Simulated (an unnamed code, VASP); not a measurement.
## One calculation of Ge2Sb, two programs

```
Ge Sb
1.0
    -1.74150    1.74150    5.41740
     1.74150   -1.74150    5.41740
     1.74150    1.74150   -5.41740
Ge Sb
2 1
Direct
  0.31458 0.31458 0.00000
  0.68542 0.68542 0.00000
  0.00000 0.00000 0.00000
```

Alike in both runs: functional PBE; k mesh 18 × 18 × 18; occupations gaussian, width 0.1 eV; no spin polarisation.

The unnamed code relaxed the structure, and its values are those at the end. VASP's run is a single point on that final structure, the one shown.

```csv
,VASP,unnamed code
version,VASP 6.6.1,unnamed code
potentials or method,"VASP PAW PBE potentials, release 64 (Ge_d, Sb)","scalar-relativistic, plane waves, PAW"
plane-wave cutoff (eV),520,420
valence electrons in the cell,33,43
```

|  | VASP | unnamed code | unnamed code less VASP |
| --- | --- | --- | --- |
| gap on the k mesh at the Fermi level (eV) | none | none | - |
| pressure (GPa) | -0.2 | 0.0 | +0.18 |
| rms of the force components (eV/Å) | 0.003 | 0.000 | -0.0030 |

A gap of «none» marks a metal or a gap that the smearing closes. VASP's potentials hold 33 valence electrons a cell and the unnamed code's 43, so a difference there can come from the potentials and not from the codes.

Spin-orbit coupling is off throughout.

Time and hardware:

|  | unnamed code | VASP |
| --- | --- | --- |
| wall time | 5.0 min | not given |
| run on | 1 thread | 1 core |
| processor | Arm Neoverse V2 | Intel Xeon Platinum 8488C (Sapphire Rapids) |
| launch command | `dft run input.yaml --threads 1 --pin off --max-ram 2560MiB --backend cpu --events-out ev --progress --plain --runs-dir out` | `mpirun -np 1 vasp_std > vasp.out` |

Each run was timed once on a host shared with other jobs, which can slow it. The unnamed code's time covers its whole relaxation, of 7 steps. The unnamed code was a development build.
